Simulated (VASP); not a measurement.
# MoS2 in VASP: single point with PBEsol+D4

Aim: the single point of MoS2 with PBEsol+D4.

Everything below comes from runs of VASP 6.6.1. Logs are shortened: lines on timing, memory, paths and dates and some standing lists are left out, and cuts for length are marked.

### Step 1. The cell of the first run

The cell holds a sheet with vacuum, 3 atoms: a = 3.125 Å, b = 3.125 Å, c = 30.040 Å, α = 90.00°, β = 90.00°, γ = 120.00°.

### Step 2. Single point, PBEsol+D4

Input file INCAR:

```
PREC = Accurate
ENCUT = 400
EDIFF = 1E-6
ISMEAR = 0
SIGMA = 0.03
LREAL = F
LASPH = T
NELM = 120
ALGO = Normal
ISIF = 2
LWAVE = F
LCHARG = F
LDIPOL = T
IDIPOL = 3
DIPOL = 0.5 0.5 0.285
GGA = PS
IVDW = 13
NBANDS = 20
GGA_COMPAT = F
NELMDL = -8
```

Input file KPOINTS:

```
Automatic mesh
0
Gamma
  12 12 1
```

Input file POSCAR:

```
MoS2
1.0
    3.1251716968      0.0000000000      0.0000000000
   -1.5625858484      2.7064780806      0.0000000000
    0.0000000000      0.0000000000     30.0399999981
S Mo
2 1
Direct
    0.6666666667      0.3333333333      0.2329752622
    0.6666666667      0.3333333333      0.3369315287
    0.3333333333      0.6666666667      0.2849533955
```

Potentials or basis: VASP PAW PBE potentials, release 64 (S, Mo_sv).

Started as:

```sh
$ cat potpaw_PBE.64/S/POTCAR potpaw_PBE.64/Mo_sv/POTCAR > POTCAR
$ mpirun -np 1 vasp_std > vasp.out
```

OUTCAR:

```text
PREC = Accurate
   ENCUT = 400
   EDIFF = 1E-6
   ISMEAR = 0
   LREAL = F
   LASPH = T
   NELM = 120
   ISIF = 2
   GGA = PS
   IVDW = 13
   NELMDL = -8

 ion  position               nearest neighbor table
   1  0.667  0.333  0.233-   3 2.39   3 2.39   3 2.39
   2  0.667  0.333  0.337-   3 2.39   3 2.39   3 2.39
   3  0.333  0.667  0.285-   2 2.39   2 2.39   2 2.39   1 2.39   1 2.39   1 2.39

  LATTYP: Found a hexagonal cell.
 ALAT       =     3.1251716968
 C/A-ratio  =     9.6122718726

  Lattice vectors:

 A1 = (   3.1251716968,   0.0000000000,   0.0000000000)
 A2 = (  -1.5625858484,   2.7064780806,   0.0000000000)
 A3 = (   0.0000000000,   0.0000000000,  30.0399999981)

Analysis of symmetry for initial positions (statically):
=====================================================================
 Subroutine PRICEL returns:
 Original cell was already a primitive cell.

 Routine SETGRP: Setting up the symmetry group for a
 hexagonal supercell.

 Subroutine GETGRP returns: Found 12 space group operations
 (whereof  6 operations were pure point group operations)
 out of a pool of 24 trial point group operations.

The static configuration has the point symmetry C_3v.
 The point group associated with its full space group is D_3h.

Analysis of symmetry for dynamics (positions and initial velocities):
=====================================================================
 Subroutine PRICEL returns:
 Original cell was already a primitive cell.

 Routine SETGRP: Setting up the symmetry group for a
 hexagonal supercell.

 Subroutine GETGRP returns: Found 12 space group operations
 (whereof  6 operations were pure point group operations)
 out of a pool of 24 trial point group operations.

The dynamic configuration has the point symmetry C_3v.
 The point group associated with its full space group is D_3h.

 Subroutine INISYM returns: Found 12 space group operations
 (whereof  6 operations are pure point group operations),
 and found     1 'primitive' translations

----------------------------------------------------------------------------------------

                                     Primitive cell

  volume of cell :     254.0846

  direct lattice vectors                    reciprocal lattice vectors
     3.125171697  0.000000000  0.000000000     0.319982419  0.184741936  0.000000000
    -1.562585848  2.706478081  0.000000000     0.000000000  0.369483872  0.000000000
     0.000000000  0.000000000 30.039999998     0.000000000  0.000000000  0.033288948

  length of vectors
     3.125171697  3.125171697 30.039999998     0.369483872  0.369483872  0.033288948

  position of ions in fractional coordinates (direct lattice)
     0.666666667  0.333333333  0.232975262
     0.666666667  0.333333333  0.336931529
     0.333333333  0.666666667  0.284953395

  ion indices of the primitive-cell ions
   primitive index   ion index
                 1           1
                 2           2
                 3           3

----------------------------------------------------------------------------------------

 KPOINTS: Automatic mesh

Automatic generation of k-mesh.
 Grid dimensions read from file:
 generate k-points for:   12   12    1

 Generating k-lattice:

  Cartesian coordinates                     Fractional coordinates (reciprocal lattice)
     0.026665202  0.015395161  0.000000000     0.083333333  0.000000000  0.000000000
     0.000000000  0.030790323  0.000000000     0.000000000  0.083333333  0.000000000
     0.000000000  0.000000000  0.033288948     0.000000000  0.000000000  1.000000000

  Length of vectors
     0.030790323  0.030790323  0.033288948

  Shift w.r.t. Gamma in fractional coordinates (k-lattice)
     0.000000000  0.000000000  0.000000000

 Subroutine IBZKPT returns following result:
 ===========================================

 Found     19 irreducible k-points:

 Following reciprocal coordinates:
            Coordinates               Weight
  0.000000  0.000000  0.000000      1.000000
  0.083333 -0.000000  0.000000      6.000000
  0.166667 -0.000000  0.000000      6.000000
  0.250000 -0.000000  0.000000      6.000000
  0.333333 -0.000000  0.000000      6.000000
  0.416667 -0.000000  0.000000      6.000000
[... 11 lines left out ...]
  0.333333  0.250000  0.000000     12.000000
  0.333333  0.333333  0.000000      2.000000
   k-points           NKPTS =     19   k-points in BZ     NKDIM =     19   number of bands    NBANDS=     20
   number of dos      NEDOS =    301   number of ions     NIONS =      3
   total plane-waves  NPLWV =  78400
   dimension x,y,z NGX =    20 NGY =   20 NGZ =  196
   dimension x,y,z NGXF=    40 NGYF=   40 NGZF=  392
   ions per type =               2   1
   NGX,Y,Z   is equivalent  to a cutoff of  10.64, 10.64, 10.85 a.u.
   NGXF,Y,Z  is equivalent  to a cutoff of  21.28, 21.28, 21.69 a.u.
 SYSTEM =  unknown system
   PREC   = accura    normal or accurate (medium, high low for compatibility)
   ISTART =      0    job   : 0-new  1-cont  2-samecut
   ICHARG =      2    charge: 1-file 2-atom 10-const
   ISPIN  =      1    spin polarized calculation?
   LNONCOLLINEAR =      F non collinear calculations
   LSORBIT =      F    spin-orbit coupling
   LASPH  =      T    aspherical Exc in radial PAW
   ENCUT  =  400.0 eV  29.40 Ry    5.42 a.u.   5.10  5.10 48.99*2*pi/ulx,y,z
   NELM   =    120;   NELMIN=  2; NELMDL= -8     # of ELM steps
   EDIFF  = 0.1E-05   stopping-criterion for ELM
   LREAL  =      F    real-space projection
   EDIFFG = 0.1E-04   stopping-criterion for IOM
   NSW    =      0    number of steps for IOM
   IBRION =     -1    ionic relax: 0-MD 1-quasi-New 2-CG
   NFREE  =      0    steps in history (QN), initial steepest desc. (CG)
   ISIF   =      2    stress and relaxation
   ISYM   =      2    0-nonsym 1-usesym 2-fastsym
   POTIM  = 0.5000    time-step for ionic-motion
   TEBEG  =    0.0;   TEEND  =   0.0 temperature during run
   PSTRESS=    0.0 pullay stress
   NELECT =      26.0000    total number of electrons
   NUPDOWN=      -1.0000    fix difference up-down
   EMIN   =  10.00;   EMAX   =-10.00  energy-range for DOS
   EFERMI =   0.00;   METHOD = LEGACY
   ISMEAR =     0;   SIGMA  =   0.03  broadening in eV -4-tet -1-fermi 0-gaus
   EFERMI_NEDOS =   21; number of points for ismear=-14 and -15
   IALGO  =     38    algorithm
   IMIX   =      4    mixing-type and parameters
     AMIX     =   0.40;   BMIX     =  1.00
     AMIX_MAG =   1.60;   BMIX_MAG =  1.00
  volume/ion in A,a.u.               =      84.69       571.55
  Fermi-wavevector in a.u.,A,eV,Ry     =   0.765726  1.447012  7.977582  0.586336
  Thomas-Fermi vector in A             =   1.865909
   LORBIT       =      0    0 simple, 1 ext, 2 COOP (PROOUT), +10 PAW based schemes
   GGA     = PS    functional components
   LHFCALC =     F    Hartree Fock is set to
   AEXX    =    0.0000 exact exchange contribution
   IVDW    =    13    specifies the selected vdW correction
   LEPSILON=     F    determine dielectric tensor
   LRPA    =     F    only Hartree local field effects (RPA)
 non-spin polarized calculation
 Gauss-broadening in eV      SIGMA  =   0.03
  energy-cutoff  :      400.00
  volume of cell :      254.08
 maximum number of plane-waves:      4651
   NGX = 11   NGY = 11   NGZ = 97

 dipolmoment           0.000000      0.000000     -0.000006 electrons x Angstroem

 number of electron      26.0000004 magnetization

 dipolmoment           0.000000      0.000000      0.000004 electrons x Angstroem

 Free energy of the ion-electron system (eV)
  ---------------------------------------------------
  ext. energy  EPLUGINS =         0.00000000
  ---------------------------------------------------
  free energy    TOTEN  =       -23.42034863 eV

  energy without entropy =      -23.42034863  energy(sigma->0) =      -23.42034863

 E-fermi :  -2.9198     XC(G=0):  -2.6143

 val. band max:       -3.2513929318   @ k =   0.3333   0.3333   0.0000
 cond. band min:      -1.3835557035   @ k =   0.3333   0.3333   0.0000
 fundamental gap:      1.8678372283
 Fermi energy:        -2.9198104409

 k-point     1 :       0.0000    0.0000    0.0000
  band No.  band energies     occupation
      1     -63.9343      2.00000
      2     -38.1618      2.00000
      3     -37.8768      2.00000
      4     -37.8768      2.00000
      5     -17.5289      2.00000
      6     -16.1675      2.00000
[... 12 lines left out ...]
     19       2.3675      0.00000
     20       2.7301      0.00000

 k-point     2 :       0.0833   -0.0000    0.0000
  band No.  band energies     occupation
      1     -63.9311      2.00000
      2     -38.1555      2.00000
      3     -37.9081      2.00000
      4     -37.8838      2.00000
      5     -17.4167      2.00000
      6     -16.1213      2.00000
[... 12 lines left out ...]
     19       2.5089      0.00000
     20       2.8807      0.00000

 k-point     3 :       0.1667   -0.0000    0.0000
  band No.  band energies     occupation
      1     -63.9222      2.00000
      2     -38.1385      2.00000
      3     -37.9933      2.00000
      4     -37.9031      2.00000
      5     -17.0973      2.00000
      6     -15.9898      2.00000
[... 12 lines left out ...]
     19       2.9227      0.00000
     20       3.3085      0.00000

 k-point     4 :       0.2500   -0.0000    0.0000
  band No.  band energies     occupation
      1     -63.9101      2.00000
      2     -38.1151      2.00000
      3     -38.1081      2.00000
      4     -37.9294      2.00000
      5     -16.6223      2.00000
      6     -15.7957      2.00000
[... 314 lines left out ...]
 k-point    18 :       0.3333    0.2500    0.0000
  band No.  band energies     occupation
      1     -63.8813      2.00000
      2     -38.2536      2.00000
      3     -38.1143      2.00000
      4     -38.0597      2.00000
      5     -15.2291      2.00000
      6     -15.2001      2.00000
[... 12 lines left out ...]
     19       5.0638      0.00000
     20       6.1381      0.00000

 k-point    19 :       0.3333    0.3333    0.0000
  band No.  band energies     occupation
      1     -63.8797      2.00000
      2     -38.2193      2.00000
      3     -38.1677      2.00000
      4     -38.0566      2.00000
      5     -15.1526      2.00000
      6     -15.1391      2.00000
[... 12 lines left out ...]
     19       4.3748      0.00000
     20       6.4298      0.00000

------------------------ aborting loop because EDIFF is reached ----------------------------------------

 vacuum level on the upper side and lower side of the slab       (xc-potential included)        -0.007        -0.008

  DFT-D4 for vdW energy calculation

  Edisp (eV):   -0.51427

  FORCE on cell =-STRESS in cart. coord.  units (eV):
  Direction    XX          YY          ZZ          XY          YZ          ZX
  --------------------------------------------------------------------------------------
  -------------------------------------------------------------------------------------
  Total      -0.09175    -0.09175    -0.11124    -0.00000     0.00000    -0.00000
  in kB      -0.57857    -0.57857    -0.70147    -0.00000     0.00000    -0.00000
  external pressure =       -0.62 kB  Pullay stress =        0.00 kB

 VOLUME and BASIS-vectors are now :
 -----------------------------------------------------------------------------
  energy-cutoff  :      400.00
  volume of cell :      254.08
      direct lattice vectors                 reciprocal lattice vectors
     3.125171697  0.000000000  0.000000000     0.319982419  0.184741936  0.000000000
    -1.562585848  2.706478081  0.000000000     0.000000000  0.369483872  0.000000000
     0.000000000  0.000000000 30.039999998     0.000000000  0.000000000  0.033288948

 POSITION                                       TOTAL-FORCE (eV/Angst)
 -----------------------------------------------------------------------------------
      1.56259      0.90216      6.99858         0.000000     -0.000000      0.002071
      1.56259      0.90216     10.12142         0.000000     -0.000000     -0.002071
     -0.00000      1.80432      8.56000        -0.000000      0.000000      0.000000
 -----------------------------------------------------------------------------------
    total drift:                                0.000001     -0.000000      0.000062

  FREE ENERGIE OF THE ION-ELECTRON SYSTEM (eV)
  ---------------------------------------------------
  free  energy   TOTEN  =       -23.9346205488 eV

  energy  without entropy=      -23.9346205488  energy(sigma->0) =      -23.93462055

 vacuum level on the upper side and lower side of the slab         2.661         2.661
```

Wall time 1.7 min (1 thread of Intel Xeon 8481C, shared host); peak memory 0.29 GiB.

Results:

```
Free energy                : -23.9346 eV
Band gap on the k mesh     : 1.87 eV
Dispersion energy per atom : -0.171 eV
```

Forces on the atoms (eV/Å):
```
S    0.000  0.000  0.002
S    0.000  0.000 -0.002
Mo   0.000  0.000  0.000
```

Levels at points of the mesh, in eV from the valence-band top:
| k point | band 9 | band 10 | band 11 | band 12 | band 13 | band 14 | band 15 | band 16 | band 17 | band 18 |
| --- | --- | --- | --- | --- | --- | --- | --- | --- | --- | --- |
| (0.00, 0.00, 0.00) | -2.60 | -1.91 | -1.43 | -1.43 | -0.14 | 2.94 | 2.94 | 3.20 | 3.20 | 5.51 |
| (0.50, 0.00, 0.00) | -4.21 | -3.20 | -1.98 | -0.85 | -0.67 | 2.47 | 2.96 | 3.98 | 4.52 | 6.24 |

Caveat: the PAW data sets were made with another functional, which shifts forces and pressure a little.
